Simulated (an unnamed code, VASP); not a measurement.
**Two plane-wave programs on SiH8N2F6**

The input POSCAR:

```
SiH8N2F6
1.0
    5.9389277752      0.0000000000      0.0000000000
   -2.9694638876      5.1432623245      0.0000000000
    0.0000000000      0.0000000000      9.6209410000
Si H N F
2 16 4 12
Direct
    0.6666666667      0.3333333333      0.7481340000
    0.3333333333      0.6666666667      0.2481340000
    0.9053850050      0.8107700100      0.0464130000
    0.5722190000      0.4277810000      0.4047150000
    0.0000000000      0.0000000000      0.6882590000
    0.0000000000      0.0000000000      0.1882590000
    0.1892299900      0.0946149950      0.0464130000
    0.6666666667      0.3333333333      0.2628970000
    0.8555620000      0.4277810000      0.4047150000
    0.0946149950      0.9053850050      0.5464130000
    0.5722190000      0.1444380000      0.4047150000
    0.4277810000      0.8555620000      0.9047150000
    0.9053850050      0.0946149950      0.0464130000
    0.8107700100      0.9053850050      0.5464130000
    0.1444380000      0.5722190000      0.9047150000
    0.3333333333      0.6666666667      0.7628970000
    0.4277810000      0.5722190000      0.9047150000
    0.0946149950      0.1892299900      0.5464130000
    0.0000000000      0.0000000000      0.5812660000
    0.0000000000      0.0000000000      0.0812660000
    0.6666666667      0.3333333333      0.3697640000
    0.3333333333      0.6666666667      0.8697640000
    0.8036340050      0.6072680100      0.8526500000
    0.5298380000      0.4701620000      0.6460770000
    0.9403240000      0.4701620000      0.6460770000
    0.3927319900      0.1963659950      0.8526500000
    0.5298380000      0.0596760000      0.6460770000
    0.8036340050      0.1963659950      0.8526500000
    0.1963659950      0.8036340050      0.3526500000
    0.4701620000      0.9403240000      0.1460770000
    0.6072680100      0.8036340050      0.3526500000
    0.0596760000      0.5298380000      0.1460770000
    0.4701620000      0.5298380000      0.1460770000
    0.1963659950      0.3927319900      0.3526500000
```

Contents of INCAR.step1:

```
  PREC = Accurate
  ENCUT = 520
  ISMEAR = -1
  SIGMA = 0.02
  LREAL = Auto
  LASPH = True
  NELM = 100
  NBANDS = 87
  GGA = PE
  ALGO = Normal
  EDIFF = 1E-4
  LWAVE = True
  LCHARG = False
```

INCAR.step2

```
  PREC = Accurate
  ENCUT = 520
  EDIFF = 1E-8
  ISMEAR = -1
  SIGMA = 0.02
  LREAL = Auto
  LASPH = True
  NELM = 100
  ALGO = Normal
  ISIF = 2
  LWAVE = False
  LCHARG = False
  METAGGA = R2SCAN
  LMIXTAU = True
  LEFG = True
  NBANDS = 87
  ISTART = 1
```

Contents of KPOINTS:

```
Automatic mesh
0
Gamma
  5 5 3
```

Input for the unnamed code:

```yaml
crystal:
  lattice:
    - [5.9389277752, 0.0, 0.0]
    - [-2.9694638876, 5.1432623245, 0.0]
    - [0.0, 0.0, 9.620941]
  atoms:
    - { symbol: Si, position: [0.6666666667, 0.3333333333, 0.748134] }
    - { symbol: Si, position: [0.3333333333, 0.6666666667, 0.248134] }
    - { symbol: H, position: [0.905385005, 0.81077001, 0.046413] }
    - { symbol: H, position: [0.572219, 0.427781, 0.404715] }
    - { symbol: H, position: [0.0, 0.0, 0.688259] }
    - { symbol: H, position: [0.0, 0.0, 0.188259] }
    - { symbol: H, position: [0.18922999, 0.094614995, 0.046413] }
    - { symbol: H, position: [0.6666666667, 0.3333333333, 0.262897] }
    - { symbol: H, position: [0.855562, 0.427781, 0.404715] }
    - { symbol: H, position: [0.094614995, 0.905385005, 0.546413] }
    - { symbol: H, position: [0.572219, 0.144438, 0.404715] }
    - { symbol: H, position: [0.427781, 0.855562, 0.904715] }
    - { symbol: H, position: [0.905385005, 0.094614995, 0.046413] }
    - { symbol: H, position: [0.81077001, 0.905385005, 0.546413] }
    - { symbol: H, position: [0.144438, 0.572219, 0.904715] }
    - { symbol: H, position: [0.3333333333, 0.6666666667, 0.762897] }
    - { symbol: H, position: [0.427781, 0.572219, 0.904715] }
    - { symbol: H, position: [0.094614995, 0.18922999, 0.546413] }
    - { symbol: "N", position: [0.0, 0.0, 0.581266] }
    - { symbol: "N", position: [0.0, 0.0, 0.081266] }
    - { symbol: "N", position: [0.6666666667, 0.3333333333, 0.369764] }
    - { symbol: "N", position: [0.3333333333, 0.6666666667, 0.869764] }
    - { symbol: F, position: [0.803634005, 0.60726801, 0.85265] }
    - { symbol: F, position: [0.529838, 0.470162, 0.646077] }
    - { symbol: F, position: [0.940324, 0.470162, 0.646077] }
    - { symbol: F, position: [0.39273199, 0.196365995, 0.85265] }
    - { symbol: F, position: [0.529838, 0.059676, 0.646077] }
    - { symbol: F, position: [0.803634005, 0.196365995, 0.85265] }
    - { symbol: F, position: [0.196365995, 0.803634005, 0.35265] }
    - { symbol: F, position: [0.470162, 0.940324, 0.146077] }
    - { symbol: F, position: [0.60726801, 0.803634005, 0.35265] }
    - { symbol: F, position: [0.059676, 0.529838, 0.146077] }
    - { symbol: F, position: [0.470162, 0.529838, 0.146077] }
    - { symbol: F, position: [0.196365995, 0.39273199, 0.35265] }
kpoints:
  mp_grid: { grid: [5, 5, 3] }
scf:
  occupations: { method: fermi_dirac, width: 0.02 }
hamiltonian:
  xc: r2scan
  pseudopotentials: { kind: paw }
output:
  forces: true
  stress: true
  populations: true
  efg:
    quadrupole_moments_barn: { H: 0.00285783, "N": 0.02044 }
    contact_densities: true
```

Alike in both runs: task electric field gradients; functional r2SCAN; k mesh 5 × 5 × 3; occupations fermi-dirac, width 0.02 eV; no spin polarisation.

|  | VASP | unnamed code |
| --- | --- | --- |
| version | VASP 6.6.1 | unnamed code |
| potentials or method | VASP PAW PBE potentials, release 64 (Si, H, N, F) | plane-wave PAW, scalar-relativistic |
| plane-wave cutoff (eV) | 520 | 500 |
| valence electrons in the cell | 128 | 128 |

The unnamed code gave:

- gap on the k mesh at the Fermi level (eV): 7.23
- pressure (GPa): -4.7
- traceless stress, the component that is largest in VASP (GPa): -0.30
- rms of the force components (eV/Å): 0.215
- size of Vzz on the site where it differs most (V/Å²): 30.2

Problem. What did VASP give for the same quantities?

Solution. gap on the k mesh at the Fermi level (eV): 7.24; pressure (GPa): -4.5; traceless stress, the component that is largest in VASP (GPa): -0.30; rms of the force components (eV/Å): 0.167; size of Vzz on the site where it differs most (V/Å²): 30.6.

VASP's potentials were made for PBE, not for r2SCAN. Atom by atom the forces differ by 0.049 eV/Å (rms over components).

How long it took:

|  | unnamed code | VASP |
| --- | --- | --- |
| wall time | 67 s | not given |
| run on | 1 thread | 1 core |
| processor | Arm Neoverse V2 | Intel Xeon 6975P-C (Granite Rapids) |
| launch command | `dft run input.yaml --threads 1 --pin off --max-ram 2560MiB --backend cpu --events-out ev --progress --plain --runs-dir out` | `mpirun -np 1 vasp_std > vasp.out` |

Each time is that of a single run on a shared host, so it is rough. A run may also have computed things that aren't shown. The unnamed code was a development build. These times show the scale of the cost.
